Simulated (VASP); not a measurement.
# MgO2 (R-3m) in VASP: a series of runs

The runs below take MgO2 through single point, with PBEsol.

Everything below comes from runs of VASP 6.6.1. Logs are shortened: lines on timing, memory, paths and dates and some standing lists are left out, and cuts for length are marked.

## 1. The cell of the first run

The structure is trigonal, space group R-3m (No. 166). Conventional cell: a = 3.210 Å, b = 3.210 Å, c = 10.325 Å, α = 90.00°, β = 90.00°, γ = 120.00°. Within 2.8 Å of Mg (site symmetry -3m) lie 6 O at 2.10 Å. Within 2.0 Å of O (site symmetry 3m) lie 1 O at 1.47 Å.

## 2. Single point, PBEsol (strain +0.000 along x and y, -0.015 along z)

File INCAR:

```
PREC = Accurate
ENCUT = 840
EDIFF = 1E-6
ISMEAR = 0
SIGMA = 0.05
LREAL = False
LASPH = True
NELM = 120
ALGO = Normal
ISIF = 2
LWAVE = False
LCHARG = True
GGA = PS
LELF = True
LVHAR = True
NBANDS = 18
GGA_COMPAT = False
```

File KPOINTS:

```
regular mesh
0
Gamma
  12 12 12
```

File POSCAR:

```
MgO2
1.0
    1.6047610160      0.9265092046      3.4415691918
   -1.6047610160      0.9265092046      3.4415691918
    0.0000000000     -1.8530184092      3.4415691918
Mg O
1 2
Direct
    0.0000000000      0.0000000000      0.0000000000
    0.4287860000      0.4287860000      0.4287860000
    0.5712140000      0.5712140000      0.5712140000
```

Potentials or basis: VASP PAW PBE potentials, release 64 (Mg_sv, O).

Command:

```console
cat potpaw_PBE.64/Mg_sv/POTCAR potpaw_PBE.64/O/POTCAR > POTCAR
mpirun -np 1 vasp_std > vasp.out
```

OUTCAR:

```text
PREC = Accurate
   ENCUT = 840
   EDIFF = 1E-6
   ISMEAR = 0
   LREAL = False
   LASPH = True
   NELM = 120
   ISIF = 2
   GGA = PS

 ion  position               nearest neighbor table
   1  0.000  0.000  0.000-   3 2.10   3 2.10   2 2.10   2 2.10   3 2.10   2 2.10
   2  0.429  0.429  0.429-   3 1.47   1 2.10   1 2.10   1 2.10
   3  0.571  0.571  0.571-   2 1.47   1 2.10   1 2.10   1 2.10

  LATTYP: Found a trigonal (rhomboedric) cell.
 ALAT       =     3.9087179134
 COS(alpha) =     0.6628819015

  Lattice vectors:

 A1 = (   1.6047610160,   0.9265092046,   3.4415691918)
 A2 = (  -1.6047610160,   0.9265092046,   3.4415691918)
 A3 = (   0.0000000000,  -1.8530184092,   3.4415691918)

Analysis of symmetry for initial positions (statically):
=====================================================================
 Subroutine PRICEL returns:
 Original cell was already a primitive cell.

 Routine SETGRP: Setting up the symmetry group for a
 trigonal (rhombohedral) supercell.

 Subroutine GETGRP returns: Found 12 space group operations
 (whereof 12 operations were pure point group operations)
 out of a pool of 12 trial point group operations.

The static configuration has the point symmetry D_3d.

Analysis of symmetry for dynamics (positions and initial velocities):
=====================================================================
 Subroutine PRICEL returns:
 Original cell was already a primitive cell.

 Routine SETGRP: Setting up the symmetry group for a
 trigonal (rhombohedral) supercell.

 Subroutine GETGRP returns: Found 12 space group operations
 (whereof 12 operations were pure point group operations)
 out of a pool of 12 trial point group operations.

The dynamic configuration has the point symmetry D_3d.

 Subroutine INISYM returns: Found 12 space group operations
 (whereof 12 operations are pure point group operations),
 and found     1 'primitive' translations

----------------------------------------------------------------------------------------

                                     Primitive cell

  volume of cell :      30.7021

  direct lattice vectors                    reciprocal lattice vectors
     1.604761016  0.926509205  3.441569192     0.311572873  0.179886682  0.096855043
    -1.604761016  0.926509205  3.441569192    -0.311572873  0.179886682  0.096855043
     0.000000000 -1.853018409  3.441569192     0.000000000 -0.359773364  0.096855043

  length of vectors
     3.908717913  3.908717913  3.908717913     0.372582572  0.372582572  0.372582572

  position of ions in fractional coordinates (direct lattice)
     0.000000000  0.000000000  0.000000000
     0.428786000  0.428786000  0.428786000
     0.571214000  0.571214000  0.571214000

  ion indices of the primitive-cell ions
   primitive index   ion index
                 1           1
                 2           2
                 3           3

----------------------------------------------------------------------------------------

 KPOINTS: regular mesh

Automatic generation of k-mesh.
 Grid dimensions read from file:
 generate k-points for:   12   12   12

 Generating k-lattice:

  Cartesian coordinates                     Fractional coordinates (reciprocal lattice)
     0.025964406  0.014990557  0.008071254     0.083333333  0.000000000  0.000000000
    -0.025964406  0.014990557  0.008071254     0.000000000  0.083333333  0.000000000
     0.000000000 -0.029981114  0.008071254     0.000000000  0.000000000  0.083333333

  Length of vectors
     0.031048548  0.031048548  0.031048548

  Shift w.r.t. Gamma in fractional coordinates (k-lattice)
     0.000000000  0.000000000  0.000000000

 Subroutine IBZKPT returns following result:
 ===========================================

 Found    189 irreducible k-points:

 Following reciprocal coordinates:
            Coordinates               Weight
  0.000000  0.000000  0.000000      1.000000
  0.083333 -0.000000 -0.000000      6.000000
  0.166667 -0.000000  0.000000      6.000000
  0.250000  0.000000  0.000000      6.000000
  0.333333  0.000000  0.000000      6.000000
  0.416667  0.000000  0.000000      6.000000
[... 16 lines left out ...]
  0.500000  0.166667  0.000000     12.000000
 -0.416667  0.166667 -0.000000     12.000000
 [... further k-points ...]
   k-points           NKPTS =    189   k-points in BZ     NKDIM =    189   number of bands    NBANDS=     18
   number of dos      NEDOS =    301   number of ions     NIONS =      3
   total plane-waves  NPLWV =  64000
   dimension x,y,z NGX =    40 NGY =   40 NGZ =   40
   dimension x,y,z NGXF=    80 NGYF=   80 NGZF=   80
   ions per type =               1   2
   NGX,Y,Z   is equivalent  to a cutoff of  17.01, 17.01, 17.01 a.u.
   NGXF,Y,Z  is equivalent  to a cutoff of  34.03, 34.03, 34.03 a.u.
 SYSTEM =  unknown system
   PREC   = accura    normal or accurate (medium, high low for compatibility)
   ISTART =      0    job   : 0-new  1-cont  2-samecut
   ICHARG =      2    charge: 1-file 2-atom 10-const
   ISPIN  =      1    spin polarized calculation?
   LNONCOLLINEAR =      F non collinear calculations
   LSORBIT =      F    spin-orbit coupling
   LASPH  =      T    aspherical Exc in radial PAW
   ENCUT  =  840.0 eV  61.74 Ry    7.86 a.u.   9.24  9.24  9.24*2*pi/ulx,y,z
   NELM   =    120;   NELMIN=  2; NELMDL= -5     # of ELM steps
   EDIFF  = 0.1E-05   stopping-criterion for ELM
   LREAL  =      F    real-space projection
   EDIFFG = 0.1E-04   stopping-criterion for IOM
   NSW    =      0    number of steps for IOM
   IBRION =     -1    ionic relax: 0-MD 1-quasi-New 2-CG
   NFREE  =      0    steps in history (QN), initial steepest desc. (CG)
   ISIF   =      2    stress and relaxation
   ISYM   =      2    0-nonsym 1-usesym 2-fastsym
   POTIM  = 0.5000    time-step for ionic-motion
   TEBEG  =    0.0;   TEEND  =   0.0 temperature during run
   PSTRESS=    0.0 pullay stress
   NELECT =      22.0000    total number of electrons
   NUPDOWN=      -1.0000    fix difference up-down
   EMIN   =  10.00;   EMAX   =-10.00  energy-range for DOS
   EFERMI =   0.00;   METHOD = LEGACY
   ISMEAR =     0;   SIGMA  =   0.05  broadening in eV -4-tet -1-fermi 0-gaus
   EFERMI_NEDOS =   21; number of points for ismear=-14 and -15
   IALGO  =     38    algorithm
   IMIX   =      4    mixing-type and parameters
     AMIX     =   0.40;   BMIX     =  1.00
     AMIX_MAG =   1.60;   BMIX_MAG =  1.00
  volume/ion in A,a.u.               =      10.23        69.06
  Fermi-wavevector in a.u.,A,eV,Ry     =   1.464962  2.768377 29.199660  2.146114
  Thomas-Fermi vector in A             =   2.580876
   LORBIT       =      0    0 simple, 1 ext, 2 COOP (PROOUT), +10 PAW based schemes
   GGA     = PS    functional components
   LHFCALC =     F    Hartree Fock is set to
   AEXX    =    0.0000 exact exchange contribution
   IVDW    =     0    specifies the selected vdW correction
   LEPSILON=     F    determine dielectric tensor
   LRPA    =     F    only Hartree local field effects (RPA)
 non-spin polarized calculation
 Gauss-broadening in eV      SIGMA  =   0.05
  energy-cutoff  :      840.00
  volume of cell :       30.70
 maximum number of plane-waves:      1717
 NGX is ok and might be reduce to    40

 number of electron      21.9999997 magnetization

 Free energy of the ion-electron system (eV)
  ---------------------------------------------------
  ext. energy  EPLUGINS =         0.00000000
  ---------------------------------------------------
  free energy    TOTEN  =       -17.18933113 eV

  energy without entropy =      -17.18933113  energy(sigma->0) =      -17.18933113

 E-fermi :   3.0521     XC(G=0): -10.6844

 val. band max:        2.6430154279   @ k =   0.5000   0.5000   0.5000
 cond. band min:       5.1633596410   @ k =   0.5000   0.5000   0.5000
 fundamental gap:      2.5203442131
 Fermi energy:         3.0520709421

 k-point     1 :       0.0000    0.0000    0.0000
  band No.  band energies     occupation
      1     -70.4830      2.00000
      2     -37.4577      2.00000
      3     -37.4197      2.00000
      4     -37.4197      2.00000
      5     -18.9495      2.00000
      6     -11.7559      2.00000
[... 10 lines left out ...]
     17      17.1704      0.00000
     18      19.0708      0.00000

 k-point     2 :       0.0833   -0.0000   -0.0000
  band No.  band energies     occupation
      1     -70.4829      2.00000
      2     -37.4574      2.00000
      3     -37.4221      2.00000
      4     -37.4202      2.00000
      5     -18.9173      2.00000
      6     -11.7798      2.00000
[... 10 lines left out ...]
     17      17.3605      0.00000
     18      18.7638      0.00000

 k-point     3 :       0.1667   -0.0000    0.0000
  band No.  band energies     occupation
      1     -70.4825      2.00000
      2     -37.4566      2.00000
      3     -37.4286      2.00000
      4     -37.4216      2.00000
      5     -18.8278      2.00000
      6     -11.8447      2.00000
[... 10 lines left out ...]
     17      17.9161      0.00000
     18      18.0805      0.00000

 k-point     4 :       0.2500    0.0000    0.0000
  band No.  band energies     occupation
      1     -70.4820      2.00000
      2     -37.4556      2.00000
      3     -37.4374      2.00000
      4     -37.4234      2.00000
      5     -18.7021      2.00000
      6     -11.9332      2.00000
[... 375 lines left out ...]
      4     -37.4292      2.00000
      5     -18.4835      2.00000
      6     -12.2262      2.00000
[... 10 lines left out ...]
     17      17.9721      0.00000
     18      19.5402      0.00000

 k-point    23 :       0.5000    0.1667    0.0000
  band No.  band energies     occupation
      1     -70.4807      2.00000
      2     -37.4543      2.00000
      3     -37.4495      2.00000
      4     -37.4316      2.00000
      5     -18.4139      2.00000
      6     -12.2192      2.00000
[... 10 lines left out ...]
     17      17.5273      0.00000
     18      19.6770      0.00000

 k-point    24 :      -0.4167    0.1667   -0.0000
  band No.  band energies     occupation
      1     -70.4806      2.00000
      2     -37.4542      2.00000
      3     -37.4507      2.00000
      4     -37.4325      2.00000
      5     -18.4025      2.00000
      6     -12.1618      2.00000
[... 10 lines left out ...]
     17      17.2879      0.00000
     18      19.6582      0.00000

 [... further k-points ...]

------------------------ aborting loop because EDIFF is reached ----------------------------------------

  FORCE on cell =-STRESS in cart. coord.  units (eV):
  Direction    XX          YY          ZZ          XY          YZ          ZX
  --------------------------------------------------------------------------------------
  -------------------------------------------------------------------------------------
  Total       -0.6656422     -0.6656422      0.3498064      0.0000000      0.0000000     -0.0000000
  in kB      -34.7363031    -34.7363031     18.2545221      0.0000000      0.0000000     -0.0000000
  external PRESSURE =     -17.0726947 kB  Pullay stress =       0.0000000 kB

 VOLUME and BASIS-vectors are now :
 -----------------------------------------------------------------------------
  energy-cutoff  :      840.00
  volume of cell :       30.70
      direct lattice vectors                 reciprocal lattice vectors
     1.604761016  0.926509205  3.441569192     0.311572873  0.179886682  0.096855043
    -1.604761016  0.926509205  3.441569192    -0.311572873  0.179886682  0.096855043
     0.000000000 -1.853018409  3.441569192     0.000000000 -0.359773364  0.096855043

 POSITION                                       TOTAL-FORCE (eV/Angst)
 -----------------------------------------------------------------------------------
      0.00000      0.00000      0.00000         0.000000      0.000000      0.000000
      0.00000      0.00000      4.42709         0.000000      0.000000     -0.248636
      0.00000      0.00000      5.89762         0.000000     -0.000000      0.248636
 -----------------------------------------------------------------------------------
    total drift:                                0.000000     -0.000000      0.000000

  FREE ENERGIE OF THE ION-ELECTRON SYSTEM (eV)
  ---------------------------------------------------
  free  energy   TOTEN  =       -17.1893311269 eV

  energy  without entropy=      -17.1893311269  energy(sigma->0) =      -17.18933113
```

Run time: 3.7 min. Hardware: 1 thread of AMD EPYC 7R13 (Zen 3), shared host; peak memory 0.33 GiB.

Results:

```yaml
Free_energy: -17.1893 eV
Pressure: -1.7 GPa
Largest_force: 0.249 eV/Å
Band_gap_on_the_k_mesh: 2.52 eV
```

Forces on the atoms (eV/Å):
```
Mg   0.000  0.000  0.000
O    0.000  0.000 -0.249
O    0.000  0.000  0.249
```

Levels at points of the mesh, in eV from the valence-band top:
```csv
k point,band 8,band 9,band 10,band 11,band 12,band 13,band 14,band 15
"(0.00, 0.00, 0.00)",-3.53,-3.53,-0.86,-0.86,4.38,5.02,12.21,14.06
"(0.50, 0.00, 0.00)",-6.27,-3.87,-1.32,-1.09,4.37,8.41,10.06,12.47
"(0.50, 0.50, 0.00)",-5.58,-4.57,-2.18,-0.12,3.74,7.53,10.80,12.41
"(0.50, 0.50, 0.50)",-4.08,-4.08,0.00,0.00,2.52,4.68,9.48,13.91
```

Caveat: the cell differs from its parent crystal (strain +0.000 along x and y, -0.015 along z); the stress differs along the axes, from -3 to 2 GPa; the PAW data sets were made with another functional, which shifts forces and pressure a little.

## 3. Single point, PBEsol (strain +0.015 along x and y, -0.030 along z)

File INCAR:

```
PREC = Accurate
ENCUT = 520
EDIFF = 1E-7
ISMEAR = 0
SIGMA = 0.05
LREAL = F
LASPH = T
NELM = 80
ALGO = Normal
ISIF = 2
LWAVE = F
LCHARG = F
GGA = PS
NBANDS = 14
```

File KPOINTS:

```
Automatic mesh
0
Gamma
  12 12 12
```

File POSCAR:

```
MgO2
1.0
    1.6288324313      0.9404068427      3.3891595087
   -1.6288324313      0.9404068427      3.3891595087
    0.0000000000     -1.8808136853      3.3891595087
Mg O
1 2
Direct
    0.0000000000      0.0000000000      0.0000000000
    0.4287860000      0.4287860000      0.4287860000
    0.5712140000      0.5712140000      0.5712140000
```

Potentials or basis: VASP PAW PBE potentials, release 64 (Mg, O).

Command:

```console
cat potpaw_PBE.64/Mg/POTCAR potpaw_PBE.64/O/POTCAR > POTCAR
mpirun -np 1 vasp_std > vasp.out
```

It took 2.4 min on 1 thread of Intel Xeon Platinum 8488C (Sapphire Rapids), shared host; peak memory 0.22 GiB.

The run converged. Its results:

- Free energy: -17.1617 eV
- Pressure: -2.1 GPa
- Largest force: 1.028 eV/Å
- Band gap on the k mesh: 2.85 eV (least direct gap 2.87 eV)

Forces on the atoms (eV/Å):
```
Mg   0.000  0.000  0.000
O    0.000  0.000 -1.028
O    0.000  0.000  1.028
```

Stress tensor (GPa, compression positive):
```
-7.86  0.00  0.00
 0.00 -7.86  0.00
 0.00  0.00  9.33
```

Levels at points of the mesh, in eV from the valence-band top:
```tsv
k point	band 4	band 5	band 6	band 7	band 8	band 9	band 10	band 11
(0.00, 0.00, 0.00)	-3.78	-3.78	-0.89	-0.89	4.01	5.29	12.31	14.07
(0.50, 0.00, 0.00)	-6.39	-4.07	-1.35	-0.98	4.69	8.07	9.53	12.26
(0.50, 0.50, 0.00)	-5.69	-4.81	-2.11	-0.07	4.08	7.11	10.32	12.24
(0.50, 0.50, 0.50)	-4.33	-4.33	0.00	0.00	2.87	4.30	9.38	13.33
```

Caveat: the cell differs from its parent crystal (strain +0.015 along x and y, -0.030 along z); the stress differs along the axes, from -8 to 9 GPa; the PAW data sets were made with another functional, which shifts forces and pressure a little. A k mesh can miss the band edges.

## 4. Single point, PBEsol (strain +0.000 along x and y, +0.015 along z)

INCAR is that of step 3.

KPOINTS is that of step 3.

File POSCAR:

```
MgO2
1.0
    1.6047610160      0.9265092046      3.5463885580
   -1.6047610160      0.9265092046      3.5463885580
    0.0000000000     -1.8530184092      3.5463885580
Mg O
1 2
Direct
    0.0000000000      0.0000000000      0.0000000000
    0.4287860000      0.4287860000      0.4287860000
    0.5712140000      0.5712140000      0.5712140000
```

Command:

```console
cat potpaw_PBE.64/Mg/POTCAR potpaw_PBE.64/O/POTCAR > POTCAR
mpirun -np 1 vasp_std > vasp.out
```

Wall time 2 min (1 thread of Intel Xeon Platinum 8488C (Sapphire Rapids), shared host); peak memory 0.22 GiB.

It converged, with:

| Quantity | Value |
| --- | --- |
| Free energy | -17.1787 eV |
| Pressure | -7.5 GPa |
| Largest force | 0.489 eV/Å |
| Band gap on the k mesh | 1.91 eV |

Forces in eV/Å, atoms in the order of the input:
```
Mg   0.000  0.000  0.000
O    0.000  0.000  0.489
O    0.000  0.000 -0.489
```

Stress tensor (GPa, compression positive):
```
 -4.65   0.00   0.00
  0.00  -4.65   0.00
  0.00   0.00 -13.19
```

Levels at points of the mesh, in eV from the valence-band top:
```csv
k point,band 4,band 5,band 6,band 7,band 8,band 9,band 10,band 11
"(0.00, 0.00, 0.00)",-3.13,-3.13,-0.77,-0.77,4.53,4.56,11.77,13.57
"(0.50, 0.00, 0.00)",-5.87,-3.47,-1.22,-1.16,3.85,8.58,10.18,12.40
"(0.50, 0.50, 0.00)",-5.21,-4.12,-2.16,-0.14,3.17,7.86,10.99,12.09
"(0.50, 0.50, 0.50)",-3.63,-3.63,0.00,0.00,1.91,5.05,9.12,14.19
```

Caveat: the cell differs from its parent crystal (strain +0.000 along x and y, +0.015 along z); the stress differs along the axes, from -13 to -5 GPa; the PAW data sets were made with another functional, which shifts forces and pressure a little.

[end of part 1 of 2]
